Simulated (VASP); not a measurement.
# BN (I-4m2) in VASP: a series of runs

BN is run at these levels: PBE; tasks: relaxation of the atoms, single point.

All numbers are computed with VASP 6.6.1; they aren't measurements. Logs are shortened: lines on timing, memory, paths and dates and some standing lists are left out, and cuts for length are marked.

### Step 1. The cell of the first run

It takes space group I-4m2 (No. 119, tetragonal). The conventional cell has a = 2.588 Å, b = 2.588 Å, c = 3.608 Å, α = 90.00°, β = 90.00°, γ = 90.00°. B (site symmetry -4m2) has 4 N at 1.58 Å within 2.1 Å. Within 2.1 Å of N (site symmetry -4m2) lie 4 B at 1.58 Å.

### Step 2. Relaxation of the atoms, PBE (strained cell)

File INCAR:

```
PREC = Accurate
ENCUT = 520
EDIFF = 1E-7
ISMEAR = 0
SIGMA = 0.02
LREAL = F
LASPH = T
NELM = 120
ALGO = Normal
ISIF = 2
LWAVE = F
LCHARG = F
GGA = PE
IBRION = 2
NSW = 60
EDIFFG = -0.002
GGA_COMPAT = F
NELMIN = 4
```

File KPOINTS:

```
regular mesh
0
Gamma
  10 10 10
```

File POSCAR:

```
BN
1.0
    0.0000000000      1.8301631833      1.8042461794
    1.8301631833      0.0000000000      1.8042461794
    1.8301631833      1.8301631833      0.0000000000
B N
1 1
Direct
    0.0000000000      0.0000000000      0.0000000000
    0.2500000000      0.2500000000      0.2500000000
```

Potentials or basis: VASP PAW PBE potentials, release 64 (B, N).

The run is started by

```bash
> cat potpaw_PBE.64/B/POTCAR potpaw_PBE.64/N/POTCAR > POTCAR
> mpirun -np 1 vasp_std > vasp.out
```

OUTCAR:

```text
PREC = Accurate
   ENCUT = 520
   EDIFF = 1E-7
   ISMEAR = 0
   LREAL = F
   LASPH = T
   NELM = 120
   ISIF = 2
   GGA = PE
   IBRION = 2
   NSW = 60
   EDIFFG = -0.002
   NELMIN = 4

 ion  position               nearest neighbor table
   1  0.000  0.000  0.000-   2 1.58   2 1.58   2 1.58   2 1.58
   2  0.250  0.250  0.250-   1 1.58   1 1.58   1 1.58   1 1.58

  LATTYP: Found a body centered tetragonal cell.
 ALAT       =     2.5882415952
 C/A-ratio  =     1.3941868354

  Lattice vectors:

 A1 = (   0.0000000000,  -1.8301631833,  -1.8042461794)
 A2 = (   0.0000000000,   1.8301631833,  -1.8042461794)
 A3 = (   1.8301631833,   0.0000000000,   1.8042461794)

Analysis of symmetry for initial positions (statically):
=====================================================================
 Subroutine PRICEL returns:
 Original cell was already a primitive cell.

 Routine SETGRP: Setting up the symmetry group for a
 body centered tetragonal supercell.

 Subroutine GETGRP returns: Found  8 space group operations
 (whereof  8 operations were pure point group operations)
 out of a pool of 16 trial point group operations.

The static configuration has the point symmetry D_2d.

Analysis of symmetry for dynamics (positions and initial velocities):
=====================================================================
 Subroutine PRICEL returns:
 Original cell was already a primitive cell.

 Routine SETGRP: Setting up the symmetry group for a
 body centered tetragonal supercell.

 Subroutine GETGRP returns: Found  8 space group operations
 (whereof  8 operations were pure point group operations)
 out of a pool of 16 trial point group operations.

The dynamic configuration has the point symmetry D_2d.

 Subroutine INISYM returns: Found  8 space group operations
 (whereof  8 operations are pure point group operations),
 and found     1 'primitive' translations

----------------------------------------------------------------------------------------

                                     Primitive cell

  volume of cell :      12.0866

  direct lattice vectors                    reciprocal lattice vectors
     0.000000000  1.830163183  1.804246179    -0.273199682  0.273199682  0.277124045
     1.830163183  0.000000000  1.804246179     0.273199682 -0.273199682  0.277124045
     1.830163183  1.830163183  0.000000000     0.273199682  0.273199682 -0.277124045

  length of vectors
     2.569980847  2.569980847  2.588241595     0.475472259  0.475472259  0.475472259

  position of ions in fractional coordinates (direct lattice)
     0.000000000  0.000000000  0.000000000
     0.250000000  0.250000000  0.250000000

  ion indices of the primitive-cell ions
   primitive index   ion index
                 1           1
                 2           2

----------------------------------------------------------------------------------------

 KPOINTS: regular mesh

Automatic generation of k-mesh.
 Grid dimensions read from file:
 generate k-points for:   10   10   10

 Generating k-lattice:

  Cartesian coordinates                     Fractional coordinates (reciprocal lattice)
    -0.027319968  0.027319968  0.027712405     0.100000000  0.000000000  0.000000000
     0.027319968 -0.027319968  0.027712405     0.000000000  0.100000000  0.000000000
     0.027319968  0.027319968 -0.027712405     0.000000000  0.000000000  0.100000000

  Length of vectors
     0.047547226  0.047547226  0.047547226

  Shift w.r.t. Gamma in fractional coordinates (k-lattice)
     0.000000000  0.000000000  0.000000000

 Subroutine IBZKPT returns following result:
 ===========================================

 Found    102 irreducible k-points:

 Following reciprocal coordinates:
            Coordinates               Weight
  0.000000  0.000000  0.000000      1.000000
  0.100000 -0.000000  0.000000      8.000000
  0.200000 -0.000000  0.000000      8.000000
  0.300000 -0.000000  0.000000      8.000000
  0.400000 -0.000000  0.000000      8.000000
  0.500000 -0.000000  0.000000      4.000000
[... 16 lines left out ...]
  0.300000  0.300000  0.000000      2.000000
  0.400000  0.300000  0.000000      8.000000
 [... further k-points ...]
   k-points           NKPTS =    102   k-points in BZ     NKDIM =    102   number of bands    NBANDS=      8
   number of dos      NEDOS =    301   number of ions     NIONS =      2
   total plane-waves  NPLWV =   8000
   dimension x,y,z NGX =    20 NGY =   20 NGZ =   20
   dimension x,y,z NGXF=    40 NGYF=   40 NGZF=   40
   ions per type =               1   1
   NGX,Y,Z   is equivalent  to a cutoff of  12.94, 12.94, 12.85 a.u.
   NGXF,Y,Z  is equivalent  to a cutoff of  25.88, 25.88, 25.69 a.u.
 SYSTEM =  unknown system
   PREC   = accura    normal or accurate (medium, high low for compatibility)
   ISTART =      0    job   : 0-new  1-cont  2-samecut
   ICHARG =      2    charge: 1-file 2-atom 10-const
   ISPIN  =      1    spin polarized calculation?
   LNONCOLLINEAR =      F non collinear calculations
   LSORBIT =      F    spin-orbit coupling
   LASPH  =      T    aspherical Exc in radial PAW
   ENCUT  =  520.0 eV  38.22 Ry    6.18 a.u.   4.78  4.78  4.81*2*pi/ulx,y,z
   NELM   =    120;   NELMIN=  4; NELMDL= -5     # of ELM steps
   EDIFF  = 0.1E-06   stopping-criterion for ELM
   LREAL  =      F    real-space projection
   EDIFFG = -.2E-02   stopping-criterion for IOM
   NSW    =     60    number of steps for IOM
   IBRION =      2    ionic relax: 0-MD 1-quasi-New 2-CG
   NFREE  =      1    steps in history (QN), initial steepest desc. (CG)
   ISIF   =      2    stress and relaxation
   ISYM   =      2    0-nonsym 1-usesym 2-fastsym
   POTIM  = 0.5000    time-step for ionic-motion
   TEBEG  =    0.0;   TEEND  =   0.0 temperature during run
   PSTRESS=    0.0 pullay stress
   NELECT =       8.0000    total number of electrons
   NUPDOWN=      -1.0000    fix difference up-down
   EMIN   =  10.00;   EMAX   =-10.00  energy-range for DOS
   EFERMI =   0.00;   METHOD = LEGACY
   ISMEAR =     0;   SIGMA  =   0.02  broadening in eV -4-tet -1-fermi 0-gaus
   EFERMI_NEDOS =   21; number of points for ismear=-14 and -15
   IALGO  =     38    algorithm
   IMIX   =      4    mixing-type and parameters
     AMIX     =   0.40;   BMIX     =  1.00
     AMIX_MAG =   1.60;   BMIX_MAG =  1.00
  volume/ion in A,a.u.               =       6.04        40.78
  Fermi-wavevector in a.u.,A,eV,Ry     =   1.426712  2.696095 27.694761  2.035508
  Thomas-Fermi vector in A             =   2.546960
   LORBIT       =      0    0 simple, 1 ext, 2 COOP (PROOUT), +10 PAW based schemes
   GGA     = PE    functional components
   LHFCALC =     F    Hartree Fock is set to
   AEXX    =    0.0000 exact exchange contribution
   IVDW    =     0    specifies the selected vdW correction
   LEPSILON=     F    determine dielectric tensor
   LRPA    =     F    only Hartree local field effects (RPA)
 conjugate gradient relaxation of ions
 non-spin polarized calculation
 Gauss-broadening in eV      SIGMA  =   0.02
  energy-cutoff  :      520.00
  volume of cell :       12.09
 maximum number of plane-waves:       342
   NGX =  9   NGY =  9   NGZ =  9

 number of electron       8.0000000 magnetization

 Free energy of the ion-electron system (eV)
  ---------------------------------------------------
  ext. energy  EPLUGINS =         0.00000000
  ---------------------------------------------------
  free energy    TOTEN  =       -17.44537599 eV

  energy without entropy =      -17.44537599  energy(sigma->0) =      -17.44537599

 E-fermi :   7.3488     XC(G=0): -12.7085

 val. band max:        7.2116263481   @ k =   0.0000   0.0000   0.0000
 cond. band min:      11.3977148027   @ k =   0.5000   0.5000   0.0000
 fundamental gap:      4.1860884545
 Fermi energy:         7.3488137975

 k-point     1 :       0.0000    0.0000    0.0000
  band No.  band energies     occupation
      1     -12.8488      2.00000
      2       7.0761      2.00000
      3       7.0761      2.00000
      4       7.2116      2.00000
      5      15.7657      0.00000
      6      15.8664      0.00000
      7      15.8664      0.00000
      8      17.0957      0.00000

 k-point     2 :       0.1000   -0.0000    0.0000
  band No.  band energies     occupation
      1     -12.6103      2.00000
      2       5.8680      2.00000
      3       6.8211      2.00000
      4       6.9292      2.00000
      5      16.0182      0.00000
      6      16.2150      0.00000
      7      16.2365      0.00000
      8      17.9183      0.00000

 k-point     3 :       0.2000   -0.0000    0.0000
  band No.  band energies     occupation
      1     -11.9085      2.00000
      2       3.2003      2.00000
      3       6.2467      2.00000
      4       6.3865      2.00000
      5      16.3428      0.00000
      6      16.9932      0.00000
      7      16.9983      0.00000
      8      19.6081      0.00000

 k-point     4 :       0.3000   -0.0000    0.0000
  band No.  band energies     occupation
      1     -10.8024      2.00000
      2       0.2981      2.00000
      3       5.6632      2.00000
      4       5.8388      2.00000
      5      16.6342      0.00000
      6      17.5152      0.00000
      7      17.6095      0.00000
      8      21.0372      0.00000

 k-point     5 :       0.4000   -0.0000    0.0000
  band No.  band energies     occupation
      1      -9.4933      2.00000
      2      -2.1955      2.00000
      3       5.2602      2.00000
      4       5.4620      2.00000
      5      16.8327      0.00000
      6      17.6357      0.00000
      7      17.8188      0.00000
      8      21.8754      0.00000

 k-point     6 :       0.5000   -0.0000    0.0000
  band No.  band energies     occupation
      1      -8.7404      2.00000
      2      -3.3578      2.00000
      3       5.1188      2.00000
      4       5.3300      2.00000
      5      16.8983      0.00000
      6      17.6235      0.00000
      7      17.8423      0.00000
      8      22.1422      0.00000

 k-point     7 :       0.1000    0.1000    0.0000
  band No.  band energies     occupation
      1     -12.5245      2.00000
      2       6.3271      2.00000
      3       6.3271      2.00000
      4       6.3740      2.00000
      5      15.2860      0.00000
      6      16.8639      0.00000
      7      16.8639      0.00000
      8      17.9460      0.00000
[... 133 lines left out ...]
 k-point    20 :      -0.4000    0.2000    0.0000
  band No.  band energies     occupation
      1      -8.2426      2.00000
      2      -2.3657      2.00000
      3       2.4683      2.00000
      4       4.2923      2.00000
      5      15.7906      0.00000
      6      19.6898      0.00000
      7      19.7824      0.00000
      8      22.5348      0.00000

 k-point    21 :      -0.3000    0.2000    0.0000
  band No.  band energies     occupation
      1      -9.2508      2.00000
      2      -0.8240      2.00000
      3       2.3463      2.00000
      4       4.9746      2.00000
      5      16.5836      0.00000
      6      18.9410      0.00000
      7      19.3992      0.00000
      8      21.7159      0.00000

 k-point    22 :      -0.2000    0.2000    0.0000
  band No.  band energies     occupation
      1     -10.4576      2.00000
      2       1.1144      2.00000
      3       3.0255      2.00000
      4       5.7506      2.00000
      5      17.3112      0.00000
      6      17.9447      0.00000
      7      18.5080      0.00000
      8      20.6253      0.00000

 k-point    23 :       0.3000    0.3000    0.0000
  band No.  band energies     occupation
      1     -10.0823      2.00000
      2       2.0700      2.00000
      3       3.4433      2.00000
      4       3.4433      2.00000
      5      13.0819      0.00000
      6      17.6129      0.00000
      7      21.6001      0.00000
      8      21.6001      0.00000

 k-point    24 :       0.4000    0.3000    0.0000
  band No.  band energies     occupation
      1      -9.0899      2.00000
      2       0.5025      2.00000
      3       2.6791      2.00000
      4       3.0322      2.00000
      5      13.0237      0.00000
      6      17.4282      0.00000
      7      22.3337      0.00000
      8      22.4164      0.00000

 [... further k-points ...]

------------------------ aborting loop because EDIFF is reached ----------------------------------------

  FORCE on cell =-STRESS in cart. coord.  units (eV):
  Direction    XX          YY          ZZ          XY          YZ          ZX
  --------------------------------------------------------------------------------------
  -------------------------------------------------------------------------------------
  Total       -0.6087374     -0.6087374      0.0261501      0.0000000     -0.0000000      0.0000000
  in kB      -80.6928721    -80.6928721      3.4663933      0.0000000     -0.0000000      0.0000000
  external PRESSURE =     -52.6397837 kB  Pullay stress =       0.0000000 kB

 VOLUME and BASIS-vectors are now :
 -----------------------------------------------------------------------------
  energy-cutoff  :      520.00
  volume of cell :       12.09
      direct lattice vectors                 reciprocal lattice vectors
     0.000000000  1.830163183  1.804246179    -0.273199682  0.273199682  0.277124045
     1.830163183  0.000000000  1.804246179     0.273199682 -0.273199682  0.277124045
     1.830163183  1.830163183  0.000000000     0.273199682  0.273199682 -0.277124045

 POSITION                                       TOTAL-FORCE (eV/Angst)
 -----------------------------------------------------------------------------------
      0.00000      0.00000      0.00000        -0.000000     -0.000000     -0.000000
      0.91508      0.91508      0.90212         0.000000      0.000000      0.000000
 -----------------------------------------------------------------------------------
    total drift:                                0.000000      0.000000     -0.000001

  FREE ENERGIE OF THE ION-ELECTRON SYSTEM (eV)
  ---------------------------------------------------
  free  energy   TOTEN  =       -17.4453759895 eV

  energy  without entropy=      -17.4453759895  energy(sigma->0) =      -17.44537599

 reached required accuracy - stopping structural energy minimisation
```

It took 23 s on 1 thread of Intel Xeon (Emerald Rapids), shared host; peak memory 0.12 GiB.

Results:

| Quantity | Value |
| --- | --- |
| Free energy | -17.4454 eV |
| Pressure after relaxing | -5.3 GPa |
| Band gap on the k mesh | 4.19 eV (least direct gap 8.55 eV) |

Stress tensor (GPa, compression positive):
```
-8.07  0.00  0.00
 0.00 -8.07  0.00
 0.00  0.00  0.35
```

Final structure:
```
B N
1.0
     0.00000    1.83016    1.80425
     1.83016    0.00000    1.80425
     1.83016    1.83016    0.00000
B N
1 1
Direct
  0.00000 0.00000 0.00000
  0.25000 0.25000 0.25000
```

Levels at points of the mesh, in eV from the valence-band top:
| k point | band 1 | band 2 | band 3 | band 4 | band 5 | band 6 | band 7 | band 8 |
| --- | --- | --- | --- | --- | --- | --- | --- | --- |
| (0.00, 0.00, 0.00) | -20.06 | -0.14 | -0.14 | 0.00 | 8.55 | 8.65 | 8.65 | 9.88 |
| (0.50, 0.00, 0.00) | -15.95 | -10.57 | -2.09 | -1.88 | 9.69 | 10.41 | 10.63 | 14.93 |
| (0.50, 0.50, 0.00) | -14.51 | -8.72 | -5.01 | -5.01 | 4.19 | 8.79 | 17.50 | 17.50 |
| (0.50, 0.00, 0.50) | -14.67 | -8.92 | -4.82 | -4.82 | 4.43 | 9.12 | 17.35 | 17.56 |

Caveat: the cell differs from its parent crystal (strained cell). A k mesh can miss the band edges.

### Step 3. Single point, PBE (strained cell)

File INCAR:

```
SYSTEM = BN
ALGO     = Normal         ! electronic algorithm
EDIFF    = 1E-6           ! SCF threshold, eV
ENCUT    = 600            ! plane-wave cutoff, eV
GGA      = PE             ! functional
GGA_COMPAT= .False.      
ISIF     = 2              ! what is computed and relaxed
ISMEAR   = 0              ! smearing method
LASPH    = .True.         ! aspherical terms in the spheres
LCHARG   = .False.        ! write CHGCAR
LREAL    = .False.        ! projectors in reciprocal space
LWAVE    = .False.        ! write WAVECAR
NBANDS   = 11             ! bands
NELM     = 120            ! most SCF steps
PREC     = Accurate       ! precision mode
SIGMA    = 0.02           ! smearing width, eV
```

File KPOINTS:

```
k-points
0
Gamma
  10 10 10
  0 0 0
```

POSCAR is that of step 2.

Potentials or basis: VASP PAW PBE potentials, release 64 (B, N).

The run is started by

```bash
> cat potpaw_PBE.64/B/POTCAR potpaw_PBE.64/N/POTCAR > POTCAR
> mpirun -np 1 vasp_std > vasp.out
```

It took 13 s on 1 thread of Intel Xeon 8481C, shared host; peak memory 0.14 GiB.

Results (log left out):

```yaml
Free_energy: -17.4489 eV
Pressure: -5.5 GPa
Band_gap_on_the_k_mesh: 4.19 eV (least direct gap 8.55 eV)
```

Stress tensor (GPa, compression positive):
```
-8.33  0.00  0.00
 0.00 -8.33  0.00
 0.00  0.00  0.09
```

Levels at points of the mesh, in eV from the valence-band top:
```
           k point  band 1  band 2  band 3  band 4  band 5  band 6  band 7  band 8
(0.00, 0.00, 0.00)  -20.06   -0.14   -0.14    0.00    8.55    8.65    8.65    9.88
(0.50, 0.00, 0.00)  -15.95  -10.57   -2.09   -1.88    9.69   10.41   10.63   14.93
(0.50, 0.50, 0.00)  -14.51   -8.72   -5.01   -5.01    4.19    8.79   17.50   17.50
(0.50, 0.00, 0.50)  -14.67   -8.93   -4.82   -4.82    4.43    9.12   17.35   17.56
```

Caveat: the cell differs from its parent crystal (strained cell); the stress differs along the axes, from -8 to 0 GPa.

### Step 4. Single point, PBE (strained cell)

File INCAR:

```
  ALGO = Normal
  EDIFF = 1E-6
  ENCUT = 600
  GGA = PE
  GGA_COMPAT = False
  ISIF = 2
  ISMEAR = 0
  LASPH = True
  LCHARG = False
  LREAL = False
  LWAVE = False
  NBANDS = 11
  NELM = 120
  PREC = Accurate
  SIGMA = 0.02
```

File KPOINTS:

```
k-points
0
Gamma
  10 10 10
```

File POSCAR:

```
BN
1.0
    0.0000000000      1.8301631833      1.8163444878
    1.8301631833      0.0000000000      1.8163444878
    1.8301631833      1.8301631833      0.0000000000
B N
1 1
Direct
    0.0000000000      0.0000000000      0.0000000000
    0.2500000000      0.2500000000      0.2500000000
```

The run is started by

```bash
> cat potpaw_PBE.64/B/POTCAR potpaw_PBE.64/N/POTCAR > POTCAR
> mpirun -np 1 vasp_std > vasp.out
```

Run time: 14 s. Hardware: 1 thread of Intel Xeon (Emerald Rapids), shared host; peak memory 0.14 GiB.

The run converged. Its results:

- Free energy: -17.4479 eV
- Pressure: -7.9 GPa
- Band gap on the k mesh: 4.29 eV (least direct gap 8.59 eV)

Stress tensor (GPa, compression positive):
```
-9.36  0.00  0.00
 0.00 -9.36  0.00
 0.00  0.00 -4.87
```

Levels at points of the mesh, in eV from the valence-band top:
```csv
k point,band 1,band 2,band 3,band 4,band 5,band 6,band 7,band 8
"(0.00, 0.00, 0.00)",-19.94,-0.07,-0.07,0.00,8.59,8.65,8.65,9.82
"(0.50, 0.00, 0.00)",-15.87,-10.47,-1.99,-1.88,9.69,10.45,10.55,14.90
"(0.50, 0.50, 0.00)",-14.49,-8.70,-4.87,-4.87,4.29,8.90,17.43,17.43
"(0.50, 0.00, 0.50)",-14.57,-8.81,-4.77,-4.77,4.42,9.07,17.35,17.46
```

Caveat: the cell differs from its parent crystal (strained cell); the cell stands under tension.

[end of part 1 of 2]
